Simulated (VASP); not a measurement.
# Te (P3_121) in VASP: further runs, part 2 of 2

VASP 6.6.1. Earlier steps stand in the parts before.

## (4) Single point, PBE

Contents of INCAR:

```
SYSTEM = Te
ALGO     = Normal         ! electronic algorithm
EDIFF    = 1E-6           ! SCF threshold, eV
ENCUT    = 520            ! plane-wave cutoff, eV
GGA      = PE             ! functional
ISIF     = 2              ! what is computed and relaxed
ISMEAR   = 0              ! smearing method
LASPH    = .True.         ! aspherical terms in the spheres
LCHARG   = .False.        ! write CHGCAR
LREAL    = .False.        ! projectors in reciprocal space
LWAVE    = .False.        ! write WAVECAR
NBANDS   = 16             ! bands
NELM     = 60             ! most SCF steps
PREC     = Accurate       ! precision mode
SIGMA    = 0.013000000000000001 ! smearing width, eV
```

Contents of KPOINTS:

```
k-points
0
Gamma
  7 7 5
  0 0 0
```

Contents of POSCAR:

```
Te
1.0
    4.4540000000      0.0000000000      0.0000000000
   -2.2270000000      3.8572771485      0.0000000000
    0.0000000000      0.0000000000      5.9240000000
Te
3
Direct
    0.7310000000      0.7310000000      0.0000000000
    0.0000000000      0.2690000000      0.6666666667
    0.2690000000      0.0000000000      0.3333333333
```

Potentials or basis: VASP PAW PBE potentials, release 64 (Te).

On the command line:

```console
$ cat potpaw_PBE.64/Te/POTCAR > POTCAR
$ mpirun -np 1 vasp_std > vasp.out
```

OUTCAR:

```text
SYSTEM = Te
   EDIFF = 1E-6
   ENCUT = 520
   GGA = PE
   ISIF = 2
   ISMEAR = 0
   LASPH = .True.
   LREAL = .False.
   NELM = 60
   PREC = Accurate

 ion  position               nearest neighbor table
   1  0.731  0.731  0.000-   3 2.86   2 2.86   3 3.47   2 3.47   2 3.47   3 3.47
   2  0.000  0.269  0.667-   1 2.86   3 2.86   1 3.47   1 3.47   3 3.47   3 3.47
   3  0.269  0.000  0.333-   1 2.86   2 2.86   1 3.47   1 3.47   2 3.47   2 3.47

  LATTYP: Found a hexagonal cell.
 ALAT       =     4.4540000000
[... 653 lines left out ...]

  FORCE on cell =-STRESS in cart. coord.  units (eV):
  Direction    XX          YY          ZZ          XY          YZ          ZX
  --------------------------------------------------------------------------------------
  -------------------------------------------------------------------------------------
  Total        0.8342694      0.8342694      1.1027706     -0.0000000      0.0000000     -0.0000000
  in kB       13.1332063     13.1332063     17.3599968     -0.0000000      0.0000000     -0.0000000
  external PRESSURE =      14.5421364 kB  Pullay stress =       0.0000000 kB

 VOLUME and BASIS-vectors are now :
 -----------------------------------------------------------------------------
  energy-cutoff  :      520.00
  volume of cell :      101.78
      direct lattice vectors                 reciprocal lattice vectors
     4.454000000  0.000000000  0.000000000     0.224517288  0.129625117  0.000000000
    -2.227000000  3.857277149  0.000000000     0.000000000  0.259250233  0.000000000
     0.000000000  0.000000000  5.924000000     0.000000000  0.000000000  0.168804862

 POSITION                                       TOTAL-FORCE (eV/Angst)
 -----------------------------------------------------------------------------------
      1.62794      2.81967      0.00000        -0.079977     -0.138524     -0.000000
     -0.59906      1.03761      3.94933        -0.079977      0.138524      0.000000
      1.19813      0.00000      1.97467         0.159954      0.000000     -0.000000
 -----------------------------------------------------------------------------------
    total drift:                               -0.000000     -0.000000      0.000000

  FREE ENERGIE OF THE ION-ELECTRON SYSTEM (eV)
  ---------------------------------------------------
  free  energy   TOTEN  =        -9.4170494985 eV

  energy  without entropy=       -9.4170494985  energy(sigma->0) =       -9.41704950
```

OSZICAR:

```text
N       E                     dE             d eps       ncg     rms          rms(c)
DAV:   1     0.730363394072E+02    0.73036E+02   -0.64491E+03  1024   0.896E+02
DAV:   2    -0.467934842523E+01   -0.77716E+02   -0.73782E+02  1360   0.134E+02
DAV:   3    -0.934892186300E+01   -0.46696E+01   -0.46445E+01  1240   0.372E+01
DAV:   4    -0.943286035699E+01   -0.83938E-01   -0.83931E-01  1560   0.571E+00
DAV:   5    -0.943403477548E+01   -0.11744E-02   -0.11744E-02  1312   0.577E-01    0.123E+01
DAV:   6    -0.941933425179E+01    0.14701E-01   -0.16778E-02  1320   0.770E-01    0.776E+00
DAV:   7    -0.941757720189E+01    0.17570E-02   -0.36496E-02  1240   0.115E+00    0.276E-01
DAV:   8    -0.941698674718E+01    0.59045E-03   -0.65921E-03  1176   0.443E-01    0.160E-01
DAV:   9    -0.941701444820E+01   -0.27701E-04   -0.18613E-04  1536   0.869E-02    0.116E-01
DAV:  10    -0.941705474372E+01   -0.40296E-04   -0.50414E-05  1288   0.437E-02    0.281E-02
DAV:  11    -0.941704933151E+01    0.54122E-05   -0.16325E-05  1296   0.245E-02    0.149E-02
DAV:  12    -0.941704949851E+01   -0.16701E-06   -0.17439E-06  1088   0.769E-03
   1 F= -.94170495E+01 E0= -.94170495E+01  d E =-.200037E-33
```

stdout:

```text
POSCAR found type information on POSCAR Te
 POSCAR found :  1 types and       3 ions
 scaLAPACK will be used
 LDA part: xc-table for (Slater+PW92), standard interpolation
 POSCAR, INCAR and KPOINTS ok, starting setup
 FFT: planning ... GRIDC
 FFT: planning ... GRID_SOFT
 FFT: planning ... GRID
 WAVECAR not read
 entering main loop
```

It took 21 s on 1 thread of AMD EPYC 9R45 (Zen 5), shared host; peak memory 0.21 GiB.

What came out:

```
Free energy            : -9.4170 eV
Pressure               : 1.5 GPa
Largest force          : 0.160 eV/Å
Band gap on the k mesh : 0.63 eV (least direct gap 0.78 eV)
```

Forces in eV/Å, atoms in the order of the input:
```
Te  -0.080 -0.139  0.000
Te  -0.080  0.139  0.000
Te   0.160  0.000  0.000
```

Stress tensor (GPa, compression positive):
```
1.31 0.00 0.00
0.00 1.31 0.00
0.00 0.00 1.74
```

Caveat: spin-orbit coupling is left out, which moves the levels of the heavy elements.

## (5) Overview

| task | level | cell | k mesh | cutoff (eV) | smearing | gap on the mesh (eV) | pressure (GPa) | largest force (eV/Å) |
| --- | --- | --- | --- | --- | --- | --- | --- | --- |
| relaxation of cell and atoms | PBE+D4 | relaxed | 7 × 7 × 5 | 600 | fermi-dirac 0.05 eV | 0.49 | 0.0 | 0.01 |
| single point | PBE | as given | 6 × 6 × 4 | 500 | gaussian 0.01 eV | 0.17 | 1.5 | 0.15 |
| single point | PBE | as given | 7 × 7 × 5 | 520 | gaussian 0.013 eV | 0.63 | 1.5 | 0.16 |

Alike in all rows: potentials or basis VASP PAW PBE potentials, release 64 (Te); no spin polarisation.

Caveats: spin-orbit coupling is left out, which moves the levels of the heavy elements.

Total energies depend on the potentials used, so only differences within one code and one set of settings carry meaning.
